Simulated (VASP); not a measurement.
# SnO2 (P4_2/mnm) in VASP: further runs

The runs below take SnO2 through single point, relaxation of cell and atoms, with LDA.

Program: VASP 6.6.1. These are calculated values, not measurements. Logs are shortened: lines on timing, memory, paths and dates and some standing lists are left out, and cuts for length are marked.

## (1) The cell of the first run

It takes space group P4_2/mnm (No. 136, tetragonal). Conventional cell: a = 4.723 Å, b = 4.723 Å, c = 3.190 Å, α = 90.00°, β = 90.00°, γ = 90.00°. Sn (site symmetry mmm) has 6 O at 2.04 to 2.05 Å within 2.7 Å. O (site symmetry m2m) has 3 Sn at 2.04 to 2.05 Å and 1 O at 2.59 Å within 2.7 Å.

## (2) Single point, LDA

File INCAR:

```
SYSTEM = SnO2
  PREC = Accurate
  ENCUT = 520
  EDIFF = 1E-6
  ISMEAR = 0
  SIGMA = 0.01
  LREAL = .False.
  LASPH = .True.
  NELM = 60
  ALGO = Normal
  ISIF = 2
  LWAVE = .False.
  LCHARG = .True.
  LELF = .True.
  LVHAR = .True.
  NBANDS = 35
```

File KPOINTS:

```
regular mesh
0
Gamma
  6 6 9
  0 0 0
```

File POSCAR:

```
SnO2
1.0
    4.7225949102      0.0000000000      0.0000000000
    0.0000000000      4.7225949102      0.0000000000
    0.0000000000      0.0000000000      3.1903588662
Sn O
2 4
Direct
    0.0000000000      0.0000000000      0.0000000000
    0.5000000000      0.5000000000      0.5000000000
    0.3060797779      0.3060797779      0.0000000000
    0.1939202221      0.8060797779      0.5000000000
    0.6939202221      0.6939202221      0.0000000000
    0.8060797779      0.1939202221      0.5000000000
```

Potentials or basis: VASP PAW LDA potentials, release 64 (Sn_d, O).

Run with:

```bash
$ cat potpaw_LDA.64/Sn_d/POTCAR potpaw_LDA.64/O/POTCAR > POTCAR
$ mpirun -np 1 vasp_std > vasp.out
```

OUTCAR:

```text
SYSTEM = SnO2
   PREC = Accurate
   ENCUT = 520
   EDIFF = 1E-6
   ISMEAR = 0
   LREAL = .False.
   LASPH = .True.
   NELM = 60
   ISIF = 2

 ion  position               nearest neighbor table
   1  0.000  0.000  0.000-   3 2.04   5 2.04   4 2.05   6 2.05   4 2.05   6 2.05   2 3.70   2 3.70
                             2 3.70   2 3.70   2 3.70   2 3.70   2 3.70   2 3.70
   2  0.500  0.500  0.500-   4 2.04   6 2.04   5 2.05   3 2.05   3 2.05   5 2.05   1 3.70   1 3.70
                             1 3.70   1 3.70   1 3.70   1 3.70   1 3.70   1 3.70
   3  0.306  0.306  0.000-   1 2.04   2 2.05   2 2.05
   4  0.194  0.806  0.500-   2 2.04   1 2.05   1 2.05
   5  0.694  0.694  0.000-   1 2.04   2 2.05   2 2.05
   6  0.806  0.194  0.500-   2 2.04   1 2.05   1 2.05

  LATTYP: Found a simple tetragonal cell.
 ALAT       =     4.7225949102
 C/A-ratio  =     0.6755520909

  Lattice vectors:

 A1 = (   4.7225949102,   0.0000000000,   0.0000000000)
 A2 = (   0.0000000000,   4.7225949102,   0.0000000000)
 A3 = (   0.0000000000,   0.0000000000,   3.1903588662)

Analysis of symmetry for initial positions (statically):
=====================================================================
 Subroutine PRICEL returns:
 Original cell was already a primitive cell.

 Routine SETGRP: Setting up the symmetry group for a
 simple tetragonal supercell.

 Subroutine GETGRP returns: Found 16 space group operations
 (whereof  8 operations were pure point group operations)
 out of a pool of 16 trial point group operations.

The static configuration has the point symmetry D_2h.
 The point group associated with its full space group is D_4h.

Analysis of symmetry for dynamics (positions and initial velocities):
=====================================================================
 Subroutine PRICEL returns:
 Original cell was already a primitive cell.

 Routine SETGRP: Setting up the symmetry group for a
 simple tetragonal supercell.

 Subroutine GETGRP returns: Found 16 space group operations
 (whereof  8 operations were pure point group operations)
 out of a pool of 16 trial point group operations.

The dynamic configuration has the point symmetry D_2h.
 The point group associated with its full space group is D_4h.

 Subroutine INISYM returns: Found 16 space group operations
 (whereof  8 operations are pure point group operations),
 and found     1 'primitive' translations

----------------------------------------------------------------------------------------

                                     Primitive cell

  volume of cell :      71.1543

  direct lattice vectors                    reciprocal lattice vectors
     4.722594910  0.000000000  0.000000000     0.211747994  0.000000000  0.000000000
     0.000000000  4.722594910  0.000000000     0.000000000  0.211747994  0.000000000
     0.000000000  0.000000000  3.190358866     0.000000000  0.000000000  0.313444362

  length of vectors
     4.722594910  4.722594910  3.190358866     0.211747994  0.211747994  0.313444362

  position of ions in fractional coordinates (direct lattice)
     0.000000000  0.000000000  0.000000000
     0.500000000  0.500000000  0.500000000
     0.306079778  0.306079778  0.000000000
     0.193920222  0.806079778  0.500000000
     0.693920222  0.693920222  0.000000000
     0.806079778  0.193920222  0.500000000

  ion indices of the primitive-cell ions
   primitive index   ion index
                 1           1
                 2           2
                 3           3
                 4           4
                 5           5
                 6           6

----------------------------------------------------------------------------------------

 KPOINTS: regular mesh

Automatic generation of k-mesh.
 Grid dimensions read from file:
 generate k-points for:    6    6    9

 Generating k-lattice:

  Cartesian coordinates                     Fractional coordinates (reciprocal lattice)
     0.035291332  0.000000000  0.000000000     0.166666667  0.000000000  0.000000000
     0.000000000  0.035291332  0.000000000     0.000000000  0.166666667  0.000000000
     0.000000000  0.000000000  0.034827151     0.000000000  0.000000000  0.111111111

  Length of vectors
     0.035291332  0.035291332  0.034827151

  Shift w.r.t. Gamma in fractional coordinates (k-lattice)
     0.000000000  0.000000000  0.000000000

 Subroutine IBZKPT returns following result:
 ===========================================

 Found     50 irreducible k-points:

 Following reciprocal coordinates:
            Coordinates               Weight
  0.000000  0.000000  0.000000      1.000000
  0.166667  0.000000  0.000000      4.000000
  0.333333  0.000000  0.000000      4.000000
  0.500000  0.000000  0.000000      2.000000
  0.166667  0.166667  0.000000      4.000000
  0.333333  0.166667  0.000000      8.000000
[... 16 lines left out ...]
  0.333333  0.000000  0.222222      8.000000
  0.500000  0.000000  0.222222      4.000000
 [... further k-points ...]
   k-points           NKPTS =     50   k-points in BZ     NKDIM =     50   number of bands    NBANDS=     35
   number of dos      NEDOS =    301   number of ions     NIONS =      6
   total plane-waves  NPLWV =  31104
   dimension x,y,z NGX =    36 NGY =   36 NGZ =   24
   dimension x,y,z NGXF=    72 NGYF=   72 NGZF=   48
   ions per type =               2   4
   NGX,Y,Z   is equivalent  to a cutoff of  12.67, 12.67, 12.51 a.u.
   NGXF,Y,Z  is equivalent  to a cutoff of  25.35, 25.35, 25.01 a.u.
 SYSTEM =  SnO2
   PREC   = accura    normal or accurate (medium, high low for compatibility)
   ISTART =      0    job   : 0-new  1-cont  2-samecut
   ICHARG =      2    charge: 1-file 2-atom 10-const
   ISPIN  =      1    spin polarized calculation?
   LNONCOLLINEAR =      F non collinear calculations
   LSORBIT =      F    spin-orbit coupling
   LASPH  =      T    aspherical Exc in radial PAW
   ENCUT  =  520.0 eV  38.22 Ry    6.18 a.u.   8.78  8.78  5.93*2*pi/ulx,y,z
   NELM   =     60;   NELMIN=  2; NELMDL= -5     # of ELM steps
   EDIFF  = 0.1E-05   stopping-criterion for ELM
   LREAL  =      F    real-space projection
   EDIFFG = 0.1E-04   stopping-criterion for IOM
   NSW    =      0    number of steps for IOM
   IBRION =     -1    ionic relax: 0-MD 1-quasi-New 2-CG
   NFREE  =      0    steps in history (QN), initial steepest desc. (CG)
   ISIF   =      2    stress and relaxation
   ISYM   =      2    0-nonsym 1-usesym 2-fastsym
   POTIM  = 0.5000    time-step for ionic-motion
   TEBEG  =    0.0;   TEEND  =   0.0 temperature during run
   PSTRESS=    0.0 pullay stress
   NELECT =      52.0000    total number of electrons
   NUPDOWN=      -1.0000    fix difference up-down
   EMIN   =  10.00;   EMAX   =-10.00  energy-range for DOS
   EFERMI =   0.00;   METHOD = LEGACY
   ISMEAR =     0;   SIGMA  =   0.01  broadening in eV -4-tet -1-fermi 0-gaus
   EFERMI_NEDOS =   21; number of points for ismear=-14 and -15
   IALGO  =     38    algorithm
   IMIX   =      4    mixing-type and parameters
     AMIX     =   0.40;   BMIX     =  1.00
     AMIX_MAG =   1.60;   BMIX_MAG =  1.00
  volume/ion in A,a.u.               =      11.86        80.03
  Fermi-wavevector in a.u.,A,eV,Ry     =   1.474605  2.786599 29.585314  2.174459
  Thomas-Fermi vector in A             =   2.589356
   LORBIT       =      0    0 simple, 1 ext, 2 COOP (PROOUT), +10 PAW based schemes
   GGA     = CA    functional components
   LHFCALC =     F    Hartree Fock is set to
   AEXX    =    0.0000 exact exchange contribution
   IVDW    =     0    specifies the selected vdW correction
   LEPSILON=     F    determine dielectric tensor
   LRPA    =     F    only Hartree local field effects (RPA)
 non-spin polarized calculation
 Gauss-broadening in eV      SIGMA  =   0.01
  energy-cutoff  :      520.00
  volume of cell :       71.15
 maximum number of plane-waves:      1944
 NGX is ok and might be reduce to    36

 number of electron      51.9999987 magnetization

 Free energy of the ion-electron system (eV)
  ---------------------------------------------------
  ext. energy  EPLUGINS =         0.00000000
  ---------------------------------------------------
  free energy    TOTEN  =       -42.27992648 eV

  energy without entropy =      -42.27992648  energy(sigma->0) =      -42.27992648

 E-fermi :   6.0066     XC(G=0): -11.8305

 val. band max:        5.9334309733   @ k =   0.0000   0.0000   0.0000
 cond. band min:       7.1289263487   @ k =   0.0000   0.0000   0.0000
 fundamental gap:      1.1954953753
 Fermi energy:         6.0066016279

 k-point     1 :       0.0000    0.0000    0.0000
  band No.  band energies     occupation
      1     -15.0843      2.00000
      2     -14.3045      2.00000
      3     -14.0296      2.00000
      4     -14.0106      2.00000
      5     -14.0106      2.00000
      6     -13.9326      2.00000
[... 27 lines left out ...]
     34      17.9016      0.00000
     35      18.3144      0.00000

 k-point     2 :       0.1667    0.0000    0.0000
  band No.  band energies     occupation
      1     -15.0414      2.00000
      2     -14.3534      2.00000
      3     -14.0292      2.00000
      4     -14.0086      2.00000
      5     -14.0085      2.00000
      6     -13.9679      2.00000
[... 27 lines left out ...]
     34      17.8868      0.00000
     35      18.2699      0.00000

 k-point     3 :       0.3333    0.0000    0.0000
  band No.  band energies     occupation
      1     -14.9169      2.00000
      2     -14.5123      2.00000
      3     -14.0281      2.00000
      4     -14.0104      2.00000
      5     -14.0044      2.00000
      6     -14.0042      2.00000
[... 27 lines left out ...]
     34      17.9464      0.00000
     35      18.2098      0.00000

 k-point     4 :       0.5000    0.0000    0.0000
  band No.  band energies     occupation
      1     -14.7269      2.00000
      2     -14.7269      2.00000
      3     -14.0246      2.00000
      4     -14.0246      2.00000
      5     -14.0021      2.00000
      6     -14.0021      2.00000
[... 27 lines left out ...]
     34      18.1160      0.00000
     35      18.2730      0.00000

 k-point     5 :       0.1667    0.1667    0.0000
  band No.  band energies     occupation
      1     -15.0086      2.00000
      2     -14.4096      2.00000
      3     -14.0286      2.00000
      4     -14.0113      2.00000
      5     -14.0039      2.00000
      6     -13.9855      2.00000
[... 638 lines left out ...]
 k-point    22 :       0.1667    0.0000    0.2222
  band No.  band energies     occupation
      1     -14.8492      2.00000
      2     -14.4652      2.00000
      3     -14.3653      2.00000
      4     -14.0844      2.00000
      5     -13.9374      2.00000
      6     -13.9299      2.00000
[... 27 lines left out ...]
     34      17.8100      0.00000
     35      17.9352      0.00000

 k-point    23 :       0.3333    0.0000    0.2222
  band No.  band energies     occupation
      1     -14.8001      2.00000
      2     -14.5971      2.00000
      3     -14.2954      2.00000
      4     -14.1213      2.00000
      5     -13.9295      2.00000
      6     -13.9150      2.00000
[... 27 lines left out ...]
     34      17.9829      0.00000
     35      18.1229      0.00000

 k-point    24 :       0.5000    0.0000    0.2222
  band No.  band energies     occupation
      1     -14.7151      2.00000
      2     -14.7151      2.00000
      3     -14.2031      2.00000
      4     -14.2031      2.00000
      5     -13.9195      2.00000
      6     -13.9195      2.00000
[... 27 lines left out ...]
     34      18.1413      0.00000
     35      18.3625      0.00000

 [... further k-points ...]

------------------------ aborting loop because EDIFF is reached ----------------------------------------

  FORCE on cell =-STRESS in cart. coord.  units (eV):
  Direction    XX          YY          ZZ          XY          YZ          ZX
  --------------------------------------------------------------------------------------
  -------------------------------------------------------------------------------------
  Total        0.4040462      0.4040462      0.6140743      0.0000000      0.0000000      0.0000000
  in kB        9.0978903      9.0978903     13.8270840      0.0000000      0.0000000      0.0000000
  external PRESSURE =      10.6742882 kB  Pullay stress =       0.0000000 kB

 VOLUME and BASIS-vectors are now :
 -----------------------------------------------------------------------------
  energy-cutoff  :      520.00
  volume of cell :       71.15
      direct lattice vectors                 reciprocal lattice vectors
     4.722594910  0.000000000  0.000000000     0.211747994  0.000000000  0.000000000
     0.000000000  4.722594910  0.000000000     0.000000000  0.211747994  0.000000000
     0.000000000  0.000000000  3.190358866     0.000000000  0.000000000  0.313444362

 POSITION                                       TOTAL-FORCE (eV/Angst)
 -----------------------------------------------------------------------------------
      0.00000      0.00000      0.00000         0.000000     -0.000000      0.000000
      2.36130      2.36130      1.59518         0.000000     -0.000000      0.000000
      1.44549      1.44549      0.00000        -0.016117     -0.016117     -0.000000
      0.91581      3.80679      1.59518         0.016117     -0.016117      0.000000
      3.27710      3.27710      0.00000         0.016117      0.016117      0.000000
      3.80679      0.91581      1.59518        -0.016117      0.016117      0.000000
 -----------------------------------------------------------------------------------
    total drift:                               -0.000000      0.000000     -0.000000

  FREE ENERGIE OF THE ION-ELECTRON SYSTEM (eV)
  ---------------------------------------------------
  free  energy   TOTEN  =       -42.2799264765 eV

  energy  without entropy=      -42.2799264765  energy(sigma->0) =      -42.27992648
```

Run time: 3.4 min. Hardware: 1 thread of Oxide Virtual Turin-like, shared host; peak memory 0.18 GiB.

Results:

| Quantity | Value |
| --- | --- |
| Free energy | -42.2799 eV |
| Pressure | 1.1 GPa |
| Largest force | 0.023 eV/Å |
| Band gap on the k mesh | 1.20 eV |

Forces in eV/Å, atoms in the order of the input:
```
Sn   0.000  0.000  0.000
Sn   0.000  0.000  0.000
O   -0.016 -0.016  0.000
O    0.016 -0.016  0.000
O    0.016  0.016  0.000
O   -0.016  0.016  0.000
```

Stress tensor (GPa, compression positive):
```
0.91 0.00 0.00
0.00 0.91 0.00
0.00 0.00 1.38
```

Levels at points of the mesh, in eV from the valence-band top:
```csv
k point,band 22,band 23,band 24,band 25,band 26,band 27,band 28,band 29,band 30,band 31
"(0.00, 0.00, 0.00)",-1.28,-1.28,-0.81,-0.81,0.00,1.20,5.96,6.08,6.08,10.11
"(0.50, 0.00, 0.00)",-2.03,-1.24,-1.24,-0.65,-0.65,4.36,4.36,6.83,6.83,10.83
"(0.50, 0.50, 0.00)",-2.07,-1.36,-1.36,-0.92,-0.92,4.74,4.74,7.32,7.32,10.83
```

Caveat: spin-orbit coupling is left out, which moves the levels of the heavy elements.

## (3) Relaxation of cell and atoms, LDA

This run uses another cell than the first one, of 11.92 Å³/atom.

File INCAR:

```
  ALGO = Normal
  EDIFF = 1E-6
  EDIFFG = -0.001
  ENCUT = 600
  IBRION = 2
  ISIF = 3
  ISMEAR = 0
  LASPH = T
  LCHARG = F
  LREAL = F
  LWAVE = F
  NELM = 100
  NSW = 80
  PREC = Accurate
  SIGMA = 0.01
```

File KPOINTS:

```
k-points
0
Gamma
  6 6 9
```

File POSCAR:

```
SnO2
1.0
    4.7380000000      0.0000000000      0.0000000000
    0.0000000000      4.7380000000      0.0000000000
    0.0000000000      0.0000000000      3.1865000000
Sn O
2 4
Direct
    0.0000000000      0.0000000000      0.0000000000
    0.5000000000      0.5000000000      0.5000000000
    0.3071000000      0.3071000000      0.0000000000
    0.1929000000      0.8071000000      0.5000000000
    0.6929000000      0.6929000000      0.0000000000
    0.8071000000      0.1929000000      0.5000000000
```

Potentials or basis: VASP PAW LDA potentials, release 64 (Sn_d, O).

Run with:

```bash
$ cat potpaw_LDA.64/Sn_d/POTCAR potpaw_LDA.64/O/POTCAR > POTCAR
$ mpirun -np 1 vasp_std > vasp.out
```

Run time: 18 min. Hardware: 1 thread of Oxide Virtual Turin-like, shared host; peak memory 0.22 GiB.

Results (log left out):

```yaml
Free_energy: -42.2924 eV
Relaxed_volume: 11.90 Å³/atom
Relaxed_cell: a = 4.727 Å, b = 4.727 Å, c = 3.196 Å, α = 90.00°, β = 90.00°, γ = 90.00°
Space_group_after_relaxing_to_0.1_Å: P4_2/mnm (No. 136)
Energy_gained_by_relaxing: 0.6 meV/atom
Ionic_steps: 14
Pressure_after_relaxing: 0.0 GPa
Band_gap_on_the_k_mesh: 1.15 eV
```

Step by step:
| step | energy change (eV) | largest force (eV/Å) | pressure (GPa) | volume (Å³) |
| --- | --- | --- | --- | --- |
| 1 | 0.0000 | 0.1797 | 0.11 | 71.53 |
| 2 | -0.0032 | 0.0468 | -0.65 | 71.62 |
| 3 | -0.0034 | 0.0025 | -0.50 | 71.60 |
| 4 | -0.0034 | 0.0150 | 0.49 | 71.24 |
| 5 | -0.0037 | 0.0060 | 0.00 | 71.42 |
| 6 | -0.0037 | 0.0057 | -0.03 | 71.42 |
| 7 | -0.0036 | 0.0105 | 0.25 | 71.33 |
| 8 | -0.0037 | 0.0066 | -0.01 | 71.41 |
| 9 | -0.0037 | 0.0066 | 0.04 | 71.40 |
| 10 | -0.0037 | 0.0028 | -0.04 | 71.43 |
| 11 | -0.0037 | 0.0032 | -0.05 | 71.43 |
| 12 | -0.0037 | 0.0039 | -0.04 | 71.43 |
| 13 | -0.0037 | 0.0038 | 0.05 | 71.41 |
| 14 | -0.0037 | 0.0003 | 0.01 | 71.42 |

Final structure:
```
Sn O
1.0
     4.72711    0.00000    0.00000
     0.00000    4.72711    0.00000
     0.00000    0.00000    3.19603
Sn O
2 4
Direct
  0.00000 0.00000 0.00000
  0.50000 0.50000 0.50000
  0.30605 0.30605 0.00000
  0.19396 0.80605 0.50000
  0.69396 0.69396 0.00000
  0.80605 0.19396 0.50000
```

Levels at points of the mesh, in eV from the valence-band top:
```
           k point  band 24  band 25  band 26  band 27  band 28  band 29
(0.00, 0.00, 0.00)    -0.80    -0.80     0.00     1.15     5.92     6.05
(0.50, 0.00, 0.00)    -1.24    -0.65    -0.65     4.31     4.31     6.81
(0.50, 0.50, 0.00)    -1.37    -0.91    -0.91     4.70     4.70     7.29
```

Caveat: spin-orbit coupling is left out, which moves the levels of the heavy elements.
